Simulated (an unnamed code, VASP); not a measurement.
One calculation of Tl, two programs

Contents of INCAR:

```
PREC = Accurate
ENCUT = 520
EDIFF = 1E-6
ISMEAR = -1
SIGMA = 0.1
LREAL = F
LASPH = T
NELM = 80
ALGO = Normal
ISIF = 2
LWAVE = F
LCHARG = F
GGA = CA
NBANDS = 12
```

File KPOINTS:

```
regular mesh
0
Gamma
  13 13 13
```

File POSCAR:

```
Tl
1.0
    0.0000000000      2.3846921351      2.3846921351
    2.3846921351      0.0000000000      2.3846921351
    2.3846921351      2.3846921351      0.0000000000
Tl
1
Direct
    0.0000000000      0.0000000000      0.0000000000
```

Input for the unnamed code:

```yaml
crystal:
  lattice:
    - [0.0, 2.3846921351, 2.3846921351]
    - [2.3846921351, 0.0, 2.3846921351]
    - [2.3846921351, 2.3846921351, 0.0]
  atoms:
    - { symbol: Tl, position: [0.0, 0.0, 0.0] }
hamiltonian:
  xc: lda
  pseudopotentials:
    kind: paw
    paw:
      Tl: "pseudopotentials/Tl.paw"
basis:
  ecutwfc: 420
  fft_grid_basis: typed
kpoints:
  mp_grid: { grid: [13, 13, 13], shift: [0, 0, 0] }
magnetization:
  spin_polarized: false
scf:
  occupations: { method: fermi_dirac, width: 0.1 }
  lower_state_search: "off"
output:
  stress: true
```

Alike in both runs: task single point; functional LDA; k mesh 13 × 13 × 13; occupations fermi-dirac, width 0.1 eV; no spin polarisation.

```csv
,VASP,unnamed code
version,VASP 6.6.1,unnamed code
potentials or method,"VASP PAW LDA potentials, release 64 (Tl_d), cutoff 520 eV","plane waves (420 eV) with PAW, scalar-relativistic"
valence electrons in the cell,13,13
```

|  | VASP | unnamed code | unnamed code less VASP |
| --- | --- | --- | --- |
| pressure (GPa) | 0.0 | 0.0 | -0.08 |

LDA's correlation is that of Perdew and Zunger in VASP and of Perdew and Wang (1992) in the unnamed code.

Neither program's run includes spin-orbit coupling.

Time and hardware:

- unnamed code: 0.81 s of wall time on 2 threads of an Arm Neoverse V1, started by `dft run input.yaml --threads 2 --pin off --max-ram 5120MiB --backend cpu --events-out ev --progress --plain --runs-dir out`.

Each time is that of a single run on a host shared with other jobs, which can slow it. A run may also have computed things that aren't shown. The unnamed code was a development build.
